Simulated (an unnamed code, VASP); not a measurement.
**Cd in VASP and in the unnamed code**

```xyz
2
Lattice="3.0813 0.0000 0.0000 -1.5407 2.6685 0.0000 0.0000 0.0000 6.1010" Properties=species:S:1:pos:R:3 pbc="T T T"
Cd    0.0000    1.7790    1.5253
Cd    1.5407    0.8895    4.5758
```

Alike in both runs: task single point; functional revPBE; k mesh 19 × 19 × 9; occupations fermi-dirac, width 0.1 eV; no spin polarisation.

|  | VASP | unnamed code |
| --- | --- | --- |
| version | VASP 6.6.1 | unnamed code |
| potentials or method | VASP PAW PBE potentials, release 64 (Cd) | plane waves (420 eV) with PAW, scalar-relativistic |
| plane-wave cutoff (eV) | 520 | 420 |
| valence electrons in the cell | 24 | 40 |

|  | VASP | unnamed code | unnamed code less VASP |
| --- | --- | --- | --- |
| pressure (GPa) | -1.0 | -1.2 | -0.19 |
| traceless stress, the component that is largest in VASP (GPa) | -0.08 | 0.02 | +0.100 |

VASP's potentials were made for PBE, not for revPBE. VASP's potentials hold 24 valence electrons a cell and the unnamed code's 40, so a difference there can come from the potentials and not from the codes.
